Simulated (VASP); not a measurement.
SiC:

```
Si C
1.0
     0.00000    2.17900    2.17900
     2.17900    0.00000    2.17900
     2.17900    2.17900    0.00000
Si C
1 1
Cartesian
  0.0000 0.0000 0.0000
  3.2685 3.2685 3.2685
```

Base run:

| Property | Result |
| --- | --- |
| Program | VASP 6.6.1 |
| Functional | revPBE |
| Potentials or basis | VASP PAW PBE potentials, release 64 (Si, C) |
| Cutoff | 600 eV |
| k mesh | 8 × 8 × 8 |
| Occupations | gaussian, width 0.01 eV |
| Spin | no spin polarisation |

Its results: band gap on the k mesh 1.36 eV (least direct gap 4.54 eV); pressure 5.2 GPa.

The run is repeated on the same cell with these changes: functional from revPBE to PBE. What comes out?

Band gap on the k mesh 1.36 eV (least direct gap 4.54 eV); pressure 3.1 GPa.

PBE binds more tightly than revPBE, so the same cell stands under less pressure.

Caveats: the cell stands under pressure; the PAW data sets were made with another functional, which shifts forces and pressure a little (at least some runs).

A k mesh can miss the band edges.

Time and hardware: the revPBE single point behind this (2 atoms in its input) took 11 s of wall time on one MPI rank of Intel Xeon 6975P-C (Granite Rapids). Launch command: `mpirun -np 1 vasp_std > vasp.out`. The host was shared, so the time is rough.
